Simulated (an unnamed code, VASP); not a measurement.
# Two plane-wave programs on Nb

Contents of INCAR:

```
SYSTEM = Nb
PREC = Accurate
ENCUT = 520
EDIFF = 1E-6
ISMEAR = -1
SIGMA = 0.08
LREAL = .FALSE.
LASPH = .TRUE.
NELM = 60
ALGO = Normal
ISIF = 2
LWAVE = .FALSE.
LCHARG = .TRUE.
GGA = PE
LELF = .TRUE.
LVHAR = .TRUE.
NBANDS = 26
```

KPOINTS

```
regular mesh
0
G
  9 9 1
  0 0 0
```

File POSCAR:

```
Nb
1.0
    4.6833292383      0.0000000000      0.0000000000
   -2.3416646191      4.0558820946      0.0000000000
    0.0000000000      0.0000000000     17.9120000000
Nb
3
Direct
    0.1666666667      0.3333333333      0.4718290139
    0.5000000000      1.0000000000      0.4999999986
    0.8333333333      0.6666666667      0.5281709873
```

Input for the unnamed code:

```yaml
crystal:
  lattice:
    - [4.6833292383, 0.0, 0.0]
    - [-2.3416646191, 4.0558820946, 0.0]
    - [0.0, 0.0, 17.912]
  atoms:
    - { symbol: Nb, position: [0.1666666667, 0.3333333333, 0.4718290139] }
    - { symbol: Nb, position: [0.5, 1.0, 0.4999999986] }
    - { symbol: Nb, position: [0.8333333333, 0.6666666667, 0.5281709873] }
kpoints:
  mp_grid: { grid: [9, 9, 1] }
scf:
  occupations: { method: fermi_dirac, width: 0.08 }
hamiltonian:
  xc: pbe
  pseudopotentials: { kind: paw }
output:
  forces: true
  stress: true
  eigenvalues: true
  core_levels:
    shells: { Nb: ["3d"] }
    counted_from: fermi_level
    add_spin: false
```

Alike in both runs: task single point; functional PBE; k mesh 9 × 9 × 1; occupations fermi-dirac, width 0.08 eV; no spin polarisation.

|  | VASP | unnamed code |
| --- | --- | --- |
| version | VASP 6.6.1 | unnamed code |
| potentials or method | VASP PAW PBE potentials, release 64 (Nb_sv) | PAW with the unnamed code's default frozen-core files, scalar-relativistic |
| plane-wave cutoff (eV) | 520 | 420 |
| valence electrons in the cell | 39 | 39 |

VASP gave:

| Item | Value |
| --- | --- |
| rms of the force components (eV/Å) | 0.005 |

Q: What did the unnamed code give for the same quantities?

A: rms of the force components (eV/Å): 0.003.

Atom by atom the forces differ by 0.002 eV/Å (rms over components). The functional is the same, so the differences come from potentials, cutoffs and numerics.

Time and hardware:

|  | unnamed code | VASP |
| --- | --- | --- |
| wall time | 29 s | not given |
| run on | 1 thread | 1 core |
| processor | Arm Neoverse V1 | Intel Xeon 6975P-C (Granite Rapids) |
| launch command | `dft run input.yaml --threads 1 --pin off --max-ram 3584MiB --backend cpu --events-out ev --progress --plain --runs-dir out` | `mpirun -np 1 vasp_std > vasp.out` |

Each run was timed once on a host shared with other jobs, which can slow it. A time includes anything else that the run computed. The unnamed code was a development build. These times show the scale of the cost.
